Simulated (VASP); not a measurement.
A run of VASP 6.6.1 is set up as follows.

The input POSCAR:

```
BAs
1.0
    3.3303547932      0.0000000000      0.0000000000
   -1.6651773966      2.8841718545      0.0000000000
    0.0000000000      0.0000000000     21.5600000000
B As
1 1
Direct
    0.0000000000      0.0000000000      0.6594319565
    0.3333333333      0.6666666667      0.6590350803
```

The input INCAR.step1:

```
PREC = Accurate
ENCUT = 460
ISMEAR = 0
SIGMA = 0.04
LREAL = False
LASPH = True
NELM = 120
LDIPOL = True
IDIPOL = 3
DIPOL = 0.5 0.5 0.659
NBANDS = 11
GGA = PE
ALGO = Normal
EDIFF = 1E-5
LWAVE = True
LCHARG = False
GGA_COMPAT = False
NELMDL = -8
```

Contents of INCAR.step2:

```
PREC = Accurate
ENCUT = 460
EDIFF = 1E-6
ISMEAR = 0
SIGMA = 0.04
LREAL = False
LASPH = True
NELM = 120
ALGO = Normal
ISIF = 2
LWAVE = False
LCHARG = False
LDIPOL = True
IDIPOL = 3
DIPOL = 0.5 0.5 0.659
METAGGA = R2SCAN
LMIXTAU = True
LUSE_VDW = True
IVDW_NL = 2
BPARAM = 11.95
CPARAM = 0.0093
NBANDS = 11
ISTART = 1
GGA_COMPAT = False
```

Contents of KPOINTS:

```
Automatic mesh
0
Gamma
  12 12 1
```

Potentials or basis: VASP PAW PBE potentials, release 64 (B, As).

Run with:

```console
$ cat potpaw_PBE.64/B/POTCAR potpaw_PBE.64/As/POTCAR > POTCAR
$ cp INCAR.step1 INCAR
$ mpirun -np 1 vasp_std > vasp.out
$ cp INCAR.step2 INCAR
$ mpirun -np 1 vasp_std > vasp.out
```

(1) What does it give for the band gap on the k mesh?

(2) Estimate the largest force.

## Answers

(1) 0.95 eV.

(2) 0.010 eV/Å.

Caveat: the PAW data sets were made with another functional, which shifts forces and pressure a little.

Cost: the VASP run behind this (2 atoms in its input) took 6.1 min (wall time) on one MPI rank of Intel Xeon 8481C. The host was shared with other jobs, which can slow a run.
